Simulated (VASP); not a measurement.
# Hf (P6_3/mmc) in VASP: notebook

Runs on Hf. Level: PBEsol. Tasks: single point.

Everything below comes from runs of VASP 6.6.1. Logs are shortened: lines on timing, memory, paths and dates and some standing lists are left out, and cuts for length are marked.

## 1. The cell of the first run

The structure is hexagonal, space group P6_3/mmc (No. 194). The conventional cell has a = 3.190 Å, b = 3.190 Å, c = 5.050 Å, α = 90.00°, β = 90.00°, γ = 120.00°. Within 4.1 Å of Hf (site symmetry -6m2) lie 12 Hf at 3.13 to 3.19 Å.

## 2. Single point, PBEsol (22.25 Å³/atom)

Contents of INCAR:

```
ALGO = Fast
EDIFF = 1E-6
ENCUT = 520
GGA = PS
ISIF = 2
ISMEAR = 0
LASPH = True
LCHARG = False
LREAL = False
LWAVE = False
NBANDS = 17
NELM = 100
PREC = Accurate
SIGMA = 0.1
```

Contents of KPOINTS:

```
k-points
0
Gamma
  18 18 8
```

Contents of POSCAR:

```
Hf
1.0
    3.1899492165      0.0000000000      0.0000000000
   -1.5949746082      2.7625770583      0.0000000000
    0.0000000000      0.0000000000      5.0495841738
Hf
2
Direct
    0.3333333333      0.6666666667      0.2500000000
    0.6666666667      0.3333333333      0.7500000000
```

Potentials or basis: VASP PAW PBE potentials, release 64 (Hf_pv).

On the command line:

```sh
cat potpaw_PBE.64/Hf_pv/POTCAR > POTCAR
mpirun -np 1 vasp_std > vasp.out
```

OUTCAR:

```text
EDIFF = 1E-6
   ENCUT = 520
   GGA = PS
   ISIF = 2
   ISMEAR = 0
   LASPH = True
   LREAL = False
   NELM = 100
   PREC = Accurate

 ion  position               nearest neighbor table
   1  0.333  0.667  0.250-   2 3.13   2 3.13   2 3.13   2 3.13   2 3.13   2 3.13
   2  0.667  0.333  0.750-   1 3.13   1 3.13   1 3.13   1 3.13   1 3.13   1 3.13

  LATTYP: Found a hexagonal cell.
 ALAT       =     3.1899492165
 C/A-ratio  =     1.5829669475

  Lattice vectors:

 A1 = (   3.1899492165,   0.0000000000,   0.0000000000)
 A2 = (  -1.5949746082,   2.7625770583,   0.0000000000)
 A3 = (   0.0000000000,   0.0000000000,   5.0495841738)

Analysis of symmetry for initial positions (statically):
=====================================================================
 Subroutine PRICEL returns:
 Original cell was already a primitive cell.

 Routine SETGRP: Setting up the symmetry group for a
 hexagonal supercell.

 Subroutine GETGRP returns: Found 24 space group operations
 (whereof 12 operations were pure point group operations)
 out of a pool of 24 trial point group operations.

The static configuration has the point symmetry D_3d.
 The point group associated with its full space group is D_6h.

Analysis of symmetry for dynamics (positions and initial velocities):
=====================================================================
 Subroutine PRICEL returns:
 Original cell was already a primitive cell.

 Routine SETGRP: Setting up the symmetry group for a
 hexagonal supercell.

 Subroutine GETGRP returns: Found 24 space group operations
 (whereof 12 operations were pure point group operations)
 out of a pool of 24 trial point group operations.

The dynamic configuration has the point symmetry D_3d.
 The point group associated with its full space group is D_6h.

 Subroutine INISYM returns: Found 24 space group operations
 (whereof 12 operations are pure point group operations),
 and found     1 'primitive' translations

----------------------------------------------------------------------------------------

                                     Primitive cell

  volume of cell :      44.4994

  direct lattice vectors                    reciprocal lattice vectors
     3.189949217  0.000000000  0.000000000     0.313484614  0.180990426  0.000000000
    -1.594974608  2.762577058  0.000000000     0.000000000  0.361980853  0.000000000
     0.000000000  0.000000000  5.049584174     0.000000000  0.000000000  0.198036109

  length of vectors
     3.189949217  3.189949216  5.049584174     0.361980853  0.361980853  0.198036109

  position of ions in fractional coordinates (direct lattice)
     0.333333333  0.666666667  0.250000000
     0.666666667  0.333333333  0.750000000

  ion indices of the primitive-cell ions
   primitive index   ion index
                 1           1
                 2           2

----------------------------------------------------------------------------------------

 KPOINTS: k-points

Automatic generation of k-mesh.
 Grid dimensions read from file:
 generate k-points for:   18   18    8

 Generating k-lattice:

  Cartesian coordinates                     Fractional coordinates (reciprocal lattice)
     0.017415812  0.010055024  0.000000000     0.055555556 -0.000000000  0.000000000
     0.000000000  0.020110047  0.000000000     0.000000000  0.055555556  0.000000000
     0.000000000  0.000000000  0.024754514     0.000000000  0.000000000  0.125000000

  Length of vectors
     0.020110047  0.020110047  0.024754514

  Shift w.r.t. Gamma in fractional coordinates (k-lattice)
     0.000000000  0.000000000  0.000000000

 Subroutine IBZKPT returns following result:
 ===========================================

 Found    185 irreducible k-points:

 Following reciprocal coordinates:
            Coordinates               Weight
  0.000000  0.000000  0.000000      1.000000
  0.055556  0.000000  0.000000      6.000000
  0.111111  0.000000  0.000000      6.000000
  0.166667 -0.000000  0.000000      6.000000
  0.222222  0.000000  0.000000      6.000000
  0.277778  0.000000  0.000000      6.000000
[... 16 lines left out ...]
  0.333333  0.111111  0.000000     12.000000
  0.388889  0.111111  0.000000     12.000000
 [... further k-points ...]
   k-points           NKPTS =    185   k-points in BZ     NKDIM =    185   number of bands    NBANDS=     17
   number of dos      NEDOS =    301   number of ions     NIONS =      2
   total plane-waves  NPLWV =  23040
   dimension x,y,z NGX =    24 NGY =   24 NGZ =   40
   dimension x,y,z NGXF=    48 NGYF=   48 NGZF=   80
   ions per type =               2
   NGX,Y,Z   is equivalent  to a cutoff of  12.51, 12.51, 13.17 a.u.
   NGXF,Y,Z  is equivalent  to a cutoff of  25.02, 25.02, 26.34 a.u.
 SYSTEM =  unknown system
   PREC   = accura    normal or accurate (medium, high low for compatibility)
   ISTART =      0    job   : 0-new  1-cont  2-samecut
   ICHARG =      2    charge: 1-file 2-atom 10-const
   ISPIN  =      1    spin polarized calculation?
   LNONCOLLINEAR =      F non collinear calculations
   LSORBIT =      F    spin-orbit coupling
   LASPH  =      T    aspherical Exc in radial PAW
   ENCUT  =  520.0 eV  38.22 Ry    6.18 a.u.   5.93  5.93  9.39*2*pi/ulx,y,z
   NELM   =    100;   NELMIN=  2; NELMDL= -5     # of ELM steps
   EDIFF  = 0.1E-05   stopping-criterion for ELM
   LREAL  =      F    real-space projection
   EDIFFG = 0.1E-04   stopping-criterion for IOM
   NSW    =      0    number of steps for IOM
   IBRION =     -1    ionic relax: 0-MD 1-quasi-New 2-CG
   NFREE  =      0    steps in history (QN), initial steepest desc. (CG)
   ISIF   =      2    stress and relaxation
   ISYM   =      2    0-nonsym 1-usesym 2-fastsym
   POTIM  = 0.5000    time-step for ionic-motion
   TEBEG  =    0.0;   TEEND  =   0.0 temperature during run
   PSTRESS=    0.0 pullay stress
   NELECT =      20.0000    total number of electrons
   NUPDOWN=      -1.0000    fix difference up-down
   EMIN   =  10.00;   EMAX   =-10.00  energy-range for DOS
   EFERMI =   0.00;   METHOD = LEGACY
   ISMEAR =     0;   SIGMA  =   0.10  broadening in eV -4-tet -1-fermi 0-gaus
   EFERMI_NEDOS =   21; number of points for ismear=-14 and -15
   IALGO  =     68    algorithm
   IMIX   =      4    mixing-type and parameters
     AMIX     =   0.40;   BMIX     =  1.00
     AMIX_MAG =   1.60;   BMIX_MAG =  1.00
  volume/ion in A,a.u.               =      22.25       150.15
  Fermi-wavevector in a.u.,A,eV,Ry     =   1.254008  2.369731 21.395645  1.572536
  Thomas-Fermi vector in A             =   2.387833
   LORBIT       =      0    0 simple, 1 ext, 2 COOP (PROOUT), +10 PAW based schemes
   GGA     = PS    functional components
   LHFCALC =     F    Hartree Fock is set to
   AEXX    =    0.0000 exact exchange contribution
   IVDW    =     0    specifies the selected vdW correction
   LEPSILON=     F    determine dielectric tensor
   LRPA    =     F    only Hartree local field effects (RPA)
 non-spin polarized calculation
 RMM-DIIS sequential band-by-band and
 Gauss-broadening in eV      SIGMA  =   0.10
  energy-cutoff  :      520.00
  volume of cell :       44.50
 maximum number of plane-waves:      1220
 NGX is ok and might be reduce to    24

 number of electron      20.0000003 magnetization

 Free energy of the ion-electron system (eV)
  ---------------------------------------------------
  ext. energy  EPLUGINS =         0.00000000
  ---------------------------------------------------
  free energy    TOTEN  =       -20.99457429 eV

  energy without entropy =      -20.98769533  energy(sigma->0) =      -20.99113481

 E-fermi :   4.8110     XC(G=0): -11.4162

 val. band max:        4.8034806233   @ k =   0.2778   0.2778   0.2500
 cond. band min:       4.8321464756   @ k =   0.3333   0.2778   0.2500
 fundamental gap:      0.0286658523
 Fermi energy:         4.8109574089

 k-point     1 :       0.0000    0.0000    0.0000
  band No.  band energies     occupation
      1     -26.2304      2.00000
      2     -25.4682      2.00000
      3     -25.4682      2.00000
      4     -25.3419      2.00000
      5     -25.3375      2.00000
      6     -25.3375      2.00000
[... 9 lines left out ...]
     16       7.4291      0.00000
     17      10.1527      0.00000

 k-point     2 :       0.0556    0.0000    0.0000
  band No.  band energies     occupation
      1     -26.2221      2.00000
      2     -25.4859      2.00000
      3     -25.4742      2.00000
      4     -25.3562      2.00000
      5     -25.3456      2.00000
      6     -25.3398      2.00000
[... 9 lines left out ...]
     16       7.3363      0.00000
     17      10.2332      0.00000

 k-point     3 :       0.1111    0.0000    0.0000
  band No.  band energies     occupation
      1     -26.1980      2.00000
      2     -25.5368      2.00000
      3     -25.4911      2.00000
      4     -25.4096      2.00000
      5     -25.3569      2.00000
      6     -25.3468      2.00000
[... 9 lines left out ...]
     16       7.1251      0.00000
     17      10.4199      0.00000

 k-point     4 :       0.1667   -0.0000    0.0000
  band No.  band energies     occupation
      1     -26.1593      2.00000
      2     -25.6149      2.00000
      3     -25.5162      2.00000
      4     -25.4894      2.00000
      5     -25.3758      2.00000
      6     -25.3582      2.00000
[... 9 lines left out ...]
     16       7.5327      0.00000
     17      10.6464      0.00000
[... 343 lines left out ...]
      1     -25.9668      2.00000
      2     -25.8975      2.00000
      3     -25.7934      2.00000
      4     -25.6173      2.00000
      5     -25.4868      2.00000
      6     -25.4446      2.00000
[... 9 lines left out ...]
     16      10.0595      0.00000
     17      10.9586      0.00000

 k-point    23 :       0.3333    0.1111    0.0000
  band No.  band energies     occupation
      1     -25.9700      2.00000
      2     -25.9058      2.00000
      3     -25.8419      2.00000
      4     -25.6536      2.00000
      5     -25.5290      2.00000
      6     -25.4611      2.00000
[... 9 lines left out ...]
     16      10.8679      0.00000
     17      11.0135      0.00000

 k-point    24 :       0.3889    0.1111    0.0000
  band No.  band energies     occupation
      1     -26.0169      2.00000
      2     -25.8734      2.00000
      3     -25.8563      2.00000
      4     -25.6770      2.00000
      5     -25.5661      2.00000
      6     -25.4717      2.00000
[... 9 lines left out ...]
     16      11.0432      0.00000
     17      11.5878      0.00000

 [... further k-points ...]

------------------------ aborting loop because EDIFF is reached ----------------------------------------

  FORCE on cell =-STRESS in cart. coord.  units (eV):
  Direction    XX          YY          ZZ          XY          YZ          ZX
  --------------------------------------------------------------------------------------
  -------------------------------------------------------------------------------------
  Total       -0.9503163     -0.9503163     -1.0152134     -0.0000000     -0.0000000     -0.0000000
  in kB      -34.2156651    -34.2156651    -36.5522507     -0.0000000     -0.0000000     -0.0000000
  external PRESSURE =     -34.9945270 kB  Pullay stress =       0.0000000 kB

 VOLUME and BASIS-vectors are now :
 -----------------------------------------------------------------------------
  energy-cutoff  :      520.00
  volume of cell :       44.50
      direct lattice vectors                 reciprocal lattice vectors
     3.189949217  0.000000000  0.000000000     0.313484614  0.180990426  0.000000000
    -1.594974608  2.762577058  0.000000000     0.000000000  0.361980853  0.000000000
     0.000000000  0.000000000  5.049584174     0.000000000  0.000000000  0.198036109

 POSITION                                       TOTAL-FORCE (eV/Angst)
 -----------------------------------------------------------------------------------
     -0.00000      1.84172      1.26240        -0.000000      0.000000      0.000000
      1.59497      0.92086      3.78719         0.000000      0.000000      0.000000
 -----------------------------------------------------------------------------------
    total drift:                                0.000000     -0.000000      0.000000

  FREE ENERGIE OF THE ION-ELECTRON SYSTEM (eV)
  ---------------------------------------------------
  free  energy   TOTEN  =       -20.9945742896 eV

  energy  without entropy=      -20.9876953333  energy(sigma->0) =      -20.99113481
```

Run time: 53 s. Hardware: 1 thread of Intel Xeon 6975P-C (Granite Rapids), shared host; peak memory 0.24 GiB.

Results:

```yaml
Free_energy: -20.9946 eV
Pressure: -3.5 GPa
Band_gap_on_the_k_mesh: zero (bands 10 and 11 overlap by 1.57 eV)
```

Caveat: the cell stands under tension; the PAW data sets were made with another functional, which shifts forces and pressure a little; spin-orbit coupling is left out, which moves the levels of the heavy elements.

## 3. Single point, PBEsol (22.90 Å³/atom)

This run uses another cell than the first one, of 22.90 Å³/atom.

Contents of INCAR:

```
SYSTEM = Hf
PREC = Accurate ; ENCUT = 520
EDIFF = 1E-6 ; ISMEAR = 0
SIGMA = 0.1 ; LREAL = .FALSE.
LASPH = .TRUE. ; NELM = 100
ALGO = Fast ; ISIF = 2
LWAVE = .FALSE. ; LCHARG = .FALSE.
GGA = PS ; NBANDS = 17
```

Contents of KPOINTS:

```
Automatic mesh
0
G
  18 18 8
  0 0 0
```

Contents of POSCAR:

```
Hf
1.0
    3.2238342916      0.0000000000      0.0000000000
   -1.6119171458      2.7919223941      0.0000000000
    0.0000000000      0.0000000000      5.0879914631
Hf
2
Direct
    0.3333333333      0.6666666667      0.2500000000
    0.6666666667      0.3333333333      0.7500000000
```

Potentials or basis: VASP PAW PBE potentials, release 64 (Hf_pv).

On the command line:

```sh
cat potpaw_PBE.64/Hf_pv/POTCAR > POTCAR
mpirun -np 1 vasp_std > vasp.out
```

OUTCAR:

```text
SYSTEM = Hf
   PREC = Accurate
   ENCUT = 520
   EDIFF = 1E-6
   ISMEAR = 0
   LREAL = .FALSE.
   LASPH = .TRUE.
   NELM = 100
   ISIF = 2
   GGA = PS

 ion  position               nearest neighbor table
   1  0.333  0.667  0.250-   2 3.15   2 3.15   2 3.15   2 3.15   2 3.15   2 3.15
   2  0.667  0.333  0.750-   1 3.15   1 3.15   1 3.15   1 3.15   1 3.15   1 3.15

  LATTYP: Found a hexagonal cell.
 ALAT       =     3.2238342916
 C/A-ratio  =     1.5782422429

  Lattice vectors:

[... 672 lines left out ...]

  FORCE on cell =-STRESS in cart. coord.  units (eV):
  Direction    XX          YY          ZZ          XY          YZ          ZX
  --------------------------------------------------------------------------------------
  -------------------------------------------------------------------------------------
  Total       -1.7886801     -1.7886801     -1.7959955      0.0000000      0.0000000     -0.0000000
  in kB      -62.5778788    -62.5778788    -62.8338114      0.0000000      0.0000000     -0.0000000
  external PRESSURE =     -62.6631896 kB  Pullay stress =       0.0000000 kB

 VOLUME and BASIS-vectors are now :
 -----------------------------------------------------------------------------
  energy-cutoff  :      520.00
  volume of cell :       45.80
      direct lattice vectors                 reciprocal lattice vectors
     3.223834292  0.000000000  0.000000000     0.310189641  0.179088072  0.000000000
    -1.611917146  2.791922394  0.000000000     0.000000000  0.358176145  0.000000000
     0.000000000  0.000000000  5.087991463     0.000000000  0.000000000  0.196541210

 POSITION                                       TOTAL-FORCE (eV/Angst)
 -----------------------------------------------------------------------------------
     -0.00000      1.86128      1.27200        -0.000000      0.000000      0.000000
      1.61192      0.93064      3.81599         0.000000     -0.000000      0.000000
 -----------------------------------------------------------------------------------
    total drift:                               -0.000000      0.000000     -0.000000

  FREE ENERGIE OF THE ION-ELECTRON SYSTEM (eV)
  ---------------------------------------------------
  free  energy   TOTEN  =       -20.9544349406 eV

  energy  without entropy=      -20.9471895276  energy(sigma->0) =      -20.95081223
```

OSZICAR:

```text
N       E                     dE             d eps       ncg     rms          rms(c)
DAV:   1     0.492911192741E+02    0.49291E+02   -0.11361E+04  6322   0.112E+03
DAV:   2    -0.198668880804E+02   -0.69158E+02   -0.67396E+02  8104   0.248E+02
DAV:   3    -0.217687158086E+02   -0.19018E+01   -0.18803E+01  8143   0.272E+01
DAV:   4    -0.217847077352E+02   -0.15992E-01   -0.15984E-01  7981   0.300E+00
DAV:   5    -0.217848727151E+02   -0.16498E-03   -0.16495E-03  8213   0.269E-01    0.643E+01
RMM:   6    -0.211704003476E+02    0.61447E+00   -0.50176E-01  6309   0.411E+00    0.384E+01
RMM:   7    -0.209640555786E+02    0.20634E+00   -0.11590E+00  7300   0.622E+00    0.198E+00
RMM:   8    -0.209529242973E+02    0.11131E-01   -0.10087E-01  6889   0.216E+00    0.272E-01
RMM:   9    -0.209543132775E+02   -0.13890E-02   -0.16136E-02  8996   0.771E-01    0.546E-01
RMM:  10    -0.209546029073E+02   -0.28963E-03   -0.22105E-03  8828   0.298E-01    0.108E+00
RMM:  11    -0.209545437819E+02    0.59125E-04   -0.21687E-04  8870   0.106E-01    0.771E-01
RMM:  12    -0.209544388607E+02    0.10492E-03   -0.13904E-04  7253   0.719E-02    0.128E-01
RMM:  13    -0.209544345933E+02    0.42673E-05   -0.26557E-05  7710   0.333E-02    0.796E-02
RMM:  14    -0.209544349406E+02   -0.34730E-06   -0.47398E-06  7641   0.147E-02
   1 F= -.20954435E+02 E0= -.20950812E+02  d E =-.724541E-02
```

stdout:

```text
POSCAR found type information on POSCAR Hf
 POSCAR found :  1 types and       2 ions
 scaLAPACK will be used
 -----------------------------------------------------------------------------
|                                                                             |
|                                                                             |
|     You enforced a specific xc type in the INCAR file but a different       |
|     I HOPE YOU KNOW WHAT YOU ARE DOING!                                     |
|                                                                             |
 -----------------------------------------------------------------------------

 LDA part: xc-table for (Slater+PW92), standard interpolation
 POSCAR, INCAR and KPOINTS ok, starting setup
 FFT: planning ... GRIDC
 FFT: planning ... GRID_SOFT
 FFT: planning ... GRID
 WAVECAR not read
 entering main loop
```

Run time: 56 s. Hardware: 1 thread of Intel Xeon 6975P-C (Granite Rapids), shared host; peak memory 0.24 GiB.

What came out:

```yaml
Free_energy: -20.9544 eV
Pressure: -6.3 GPa
Band_gap_on_the_k_mesh: zero (bands 10 and 11 overlap by 1.57 eV)
```

Levels at points of the mesh, in eV from the Fermi level:
```csv
k point,band 7,band 8,band 9,band 10,band 11,band 12,band 13,band 14
"(0.00, 0.00, 0.00)",-7.32,-3.65,0.60,1.14,1.14,1.44,1.94,1.94
"(0.50, 0.00, 0.00)",-3.33,-2.68,-2.16,-0.84,0.75,0.84,1.63,5.70
"(0.00, 0.00, 0.50)",-5.37,-5.37,0.15,0.15,1.03,1.03,1.03,1.03
"(0.50, 0.00, 0.50)",-3.35,-3.35,-0.95,-0.95,1.11,1.11,2.56,2.56
```

Caveat: the cell stands under tension; the PAW data sets were made with another functional, which shifts forces and pressure a little; spin-orbit coupling is left out, which moves the levels of the heavy elements.

(Part 1 of 2 ends here.)

The gap in the log of VASP goes by the Fermi energy; the results here count the filled bands.